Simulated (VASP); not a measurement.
## As: single point with PBE+D4

System: As, a slab with vacuum.

```
As
1.0
     3.59533    0.00000    0.00000
    -1.79767    3.11365    0.00000
     0.00000    0.00000   22.48000
As
2
Direct
  0.66667 0.33333 0.61409
  0.00000 0.00000 0.67597
```

```yaml
Program: VASP 6.6.1
Task: single point
Functional: PBE
Dispersion: D4
Potentials_or_basis: VASP PAW PBE potentials, release 64 (As)
Cutoff: 400 eV
k_mesh: 12 × 12 × 1
Occupations: gaussian, width 0.04 eV
Spin: no spin polarisation
```

```yaml
Largest_force: 0.075 eV/Å
Band_gap_on_the_k_mesh: 1.62 eV (least direct gap 1.97 eV)
Dispersion_energy_per_atom: -0.244 eV
```

Forces on the atoms (eV/Å):
```
As   0.000  0.000 -0.075
As   0.000  0.000  0.075
```

Levels at points of the mesh, in eV from the valence-band top:
| k point | band 2 | band 3 | band 4 | band 5 | band 6 | band 7 | band 8 | band 9 |
| --- | --- | --- | --- | --- | --- | --- | --- | --- |
| (0.00, 0.00, 0.00) | -7.16 | -0.55 | 0.00 | 0.00 | 1.97 | 3.52 | 3.52 | 4.85 |
| (0.50, 0.00, 0.00) | -9.12 | -3.41 | -1.89 | -1.57 | 1.97 | 3.16 | 4.55 | 6.29 |

Wall time 60 s on 1 thread of Intel Xeon 8259CL, on a shared host, peak memory 0.27 GiB.
